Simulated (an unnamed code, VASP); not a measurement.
**TlCl in VASP and in the unnamed code**

```
Tl Cl
1.0
     3.83400    0.00000    0.00000
     0.00000    3.83400    0.00000
     0.00000    0.00000    3.83400
Tl Cl
1 1
Cartesian
  0.0000 0.0000 0.0000
  1.9170 1.9170 1.9170
```

Alike in both runs: task relaxation of cell and atoms; functional PBEsol; k mesh 7 × 7 × 7; occupations fermi-dirac, width 0.05 eV; no spin polarisation.

|  | VASP | unnamed code |
| --- | --- | --- |
| version | VASP 6.6.1 | unnamed code |
| potentials or method | VASP PAW PBE potentials, release 64 (Tl_d, Cl), cutoff 500 eV | all-electron LAPW, scalar-relativistic |

|  | VASP | unnamed code | unnamed code less VASP |
| --- | --- | --- | --- |
| relaxed volume (Å³/atom) | 26.72 | 26.77 | +0.056 |
| relaxed length of the cell vector where the two differ most in proportion (Å) | 3.767 | 3.769 | +0.0026 |

VASP's potentials were made for PBE, not for PBEsol. The unnamed code ran all-electron here, and VASP with PAW potentials.

Neither program's run includes spin-orbit coupling.

Cost of the runs:

- unnamed code: 26 s of wall time on 1 thread of an Arm Neoverse N1, started by `dft run input.yaml --threads 1 --pin off --max-ram 3072MiB --backend cpu --events-out ev --progress --plain --runs-dir out`.

Each run was timed once on a host shared with other jobs, which can slow it. The unnamed code's time covers its whole relaxation, of 5 steps. The unnamed code was a development build. These times show the scale of the cost.
